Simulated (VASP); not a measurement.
# ScAl3N4: single point with PBEsol

ScAl3N4:

```xyz
32
Lattice="6.5165 0.0000 0.0000 0.0000 11.2869 0.0000 0.0000 0.0000 4.8510" Properties=species:S:1:pos:R:3 pbc="T T T"
Al    1.5622    0.9428    2.3463
Al    5.0182    1.0256    2.2959
Al    0.0003    9.6212    2.3865
Al    4.9799    6.3400    2.4172
Al    3.0848    9.1662    2.2807
Al    3.1245    1.8475    4.7686
Al    1.5066    4.5954    4.6890
Al    0.0081    7.4202    4.6843
Al    5.0196    4.8381    4.8302
Al    3.3788    7.6282    4.7260
Al    1.4577   10.3704    4.7952
Al    5.0980   10.5736    4.7686
Sc    0.0126    3.7812    2.2381
Sc    3.1698    3.5349    2.1618
Sc    1.5409    6.3802    2.2720
Sc    6.3945    1.6883    4.5743
N     6.4746    1.9664    1.7752
N     3.1941    1.8820    1.9924
N     1.7217    4.7139    2.0332
N     0.0223    7.5588    2.0624
N     4.8884    4.5765    1.9981
N     3.3569    7.4706    1.8587
N     1.4021   10.3522    1.8837
N     5.0264   10.2266    2.0298
N     1.6546    1.0461    4.3958
N     0.0064    3.8146    4.2961
N     5.0365    0.9346    4.4424
N     3.3093    3.8103    4.5274
N     1.4146    6.6062    4.2953
N     0.0237    9.1984    4.2686
N     4.8833    6.7277    4.1245
N     3.1242    9.4388    4.2866
```

```yaml
Program: VASP 6.6.1
Task: single point
Functional: PBEsol
Potentials_or_basis: VASP PAW PBE potentials, release 64 (Al, Sc_sv, N)
Cutoff: 520 eV
k_mesh: 2 × 2 × 2, shifted
Occupations: fermi-dirac, width 0.05 eV
Spin: no spin polarisation
Dipole_correction: no
Further_INCAR_settings: LREAL = Auto; ALGO = Normal; EDIFF = 1e-06; NBANDS = 102
```

```yaml
Pressure: 16.5 GPa
Largest_force: 19.289 eV/Å
Band_gap_on_the_k_mesh: 1.95 eV (least direct gap 1.97 eV)
```

Forces on the atoms (eV/Å):
```
Al    0.537  -0.793  -0.039
Al   -2.710  -2.637  -0.087
Al   -0.243  -7.727   2.559
Al   -0.684   4.055  -2.172
Al    1.098   2.758   1.478
Al    3.223   2.030   0.862
Al    3.671   2.963   0.599
Al   -2.809   2.627   2.137
Al   -2.039  -0.597  -0.243
Al   -1.654  -0.597   1.095
Al    2.127  -1.780   0.042
Al   -2.243  -8.473   1.385
Sc    1.818   0.822   1.077
Sc    2.685  11.441   2.123
Sc    1.830  10.435   0.551
Sc   13.783  13.245   2.583
N     0.810  -5.193   1.604
N     0.864 -13.302  -2.053
N    -1.595  -7.651  -3.290
N    -2.764   0.471  -2.628
N    -1.611   2.998  -2.375
N     0.660  -1.195  -1.436
N     5.468   3.071  -1.577
N    -5.933   5.142  -2.737
N     0.733  -4.420  -2.351
N    -2.211  -0.521   1.099
N   -17.198  -5.126  -3.478
N    -0.618  -1.608  -0.062
N     5.228  -3.921   1.326
N    -0.408   5.030   0.381
N    -0.277  -2.452   3.750
N     0.463   0.906  -0.126
```

Stress tensor (GPa, compression positive):
```
25.07  2.13  0.19
 2.13 24.04  3.05
 0.19  3.05  0.44
```

Levels at points of the mesh, in eV from the valence-band top:
| k point | band 76 | band 77 | band 78 | band 79 | band 80 | band 81 | band 82 | band 83 | band 84 | band 85 |
| --- | --- | --- | --- | --- | --- | --- | --- | --- | --- | --- |
| (0.25, 0.25, 0.25) | -1.17 | -1.02 | -0.83 | -0.28 | -0.03 | 1.97 | 2.25 | 2.71 | 3.17 | 3.41 |

It took 2.7 min on 1 thread of Intel(R) Xeon(R) Platinum 8559C (Emerald Rapids) (shared host), peak memory 0.4 GiB.

Caveat: the k points lie up to 0.65 Å⁻¹ apart; the PAW data sets were made with another functional, which shifts forces and pressure a little; a shifted mesh leaves out Γ, where band edges can lie. A k mesh can miss the band edges.
